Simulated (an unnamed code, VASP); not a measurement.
# Two plane-wave programs on ZnCu2SnSe4

```
CELL_PARAMETERS angstrom
-3.00106 3.00106 5.73983
3.00106 -3.00106 5.73983
3.00106 3.00106 -5.73983
ATOMIC_POSITIONS crystal
Sn 0.50000 0.50000 0.00000
Se 0.36347 0.88971 0.99322
Se 0.89649 0.37025 0.00678
Se 0.11029 0.10351 0.47375
Se 0.62975 0.63653 0.52625
Zn 0.75000 0.25000 0.50000
Cu 0.00000 0.00000 0.00000
Cu 0.25000 0.75000 0.50000
```

Alike in both runs: functional PBEsol; k mesh 5 × 5 × 5; occupations fermi-dirac, width 0.05 eV; no spin polarisation.

|  | VASP | unnamed code |
| --- | --- | --- |
| version | VASP 6.6.1 | unnamed code |
| potentials or method | VASP PAW PBE potentials, release 64 (Sn_d, Se, Zn, Cu) | unnamed-code PAW |
| plane-wave cutoff (eV) | 520 | 420 |
| valence electrons in the cell | 72 | 128 |
| task | single point | band structure |

```csv
,VASP,unnamed code,unnamed code less VASP
pressure (GPa),-6.3,-6.4,-0.12
"traceless stress, the component that is largest in VASP (GPa)",0.94,0.94,+0.004
rms of the force components (eV/Å),0.032,0.032,-0.0008
```

VASP's potentials were made for PBE, not for PBEsol. Atom by atom the forces differ by 0.007 eV/Å (rms over components). VASP's potentials hold 72 valence electrons a cell and the unnamed code's 128, so a difference there can come from the potentials and not from the codes.

Cost of the runs:

- unnamed code: 37 s of wall time on 4 threads of an Arm Neoverse V2, started by `dft run input.yaml --threads 4 --pin off --max-ram 11264MiB --backend cpu --events-out ev --progress --plain --runs-dir out`.

Each time is that of a single run on a host shared with other jobs, which can slow it. A run may also have computed things that aren't shown. The unnamed code was a development build. These times show the scale of the cost.
